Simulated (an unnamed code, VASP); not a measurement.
**C: VASP beside the unnamed code**

```
C
1.0
     0.00000    1.70397    1.88937
     1.70397    0.00000    1.88937
     1.70397    1.70397    0.00000
C
2
Cartesian
  1.7040 1.7040 1.8894
  2.5560 2.5560 2.8341
```

Change from the starting cell: strain +e along x and -e along y +0.0000, strain +e along z and -e/2 along x and y +0.0700.

Alike in both runs: task single point; functional LDA; k mesh 12 × 12 × 12; occupations gaussian, width 0.05 eV; no spin polarisation.

|  | VASP | unnamed code |
| --- | --- | --- |
| version | VASP 6.6.1 | unnamed code |
| potentials or method | VASP PAW LDA potentials, release 64 (C), cutoff 520 eV | scalar-relativistic, plane waves, PAW |
| valence electrons in the cell | 8 | 8 |

The unnamed code gave:

- gap on the k mesh at the Fermi level (eV): 2.90
- least direct gap on the mesh (eV): 4.72
- pressure (GPa): 1.9
- traceless stress, the component that is largest in VASP (GPa): -72.82

Question: Estimate VASP's values.

Answer: gap on the k mesh at the Fermi level (eV): 2.90; least direct gap on the mesh (eV): 4.72; pressure (GPa): 3.6; traceless stress, the component that is largest in VASP (GPa): -72.71.

LDA's correlation is that of Perdew and Zunger in VASP and of Perdew and Wang (1992) in the unnamed code.

Time and hardware:

|  | VASP | unnamed code |
| --- | --- | --- |
| wall time | not given | 1.2 s |
| run on | 1 core | 1 thread |
| processor | Intel Xeon 8259CL | Arm Neoverse V2 |
| launch command | `mpirun -np 1 vasp_std > vasp.out` | `dft run input.yaml --threads 1 --pin off --max-ram 2048MiB --backend cpu --events-out ev --progress --plain --runs-dir out` |

Each run was timed once on a shared host, so it is rough. A time includes anything else that the run computed. The unnamed code was a development build.
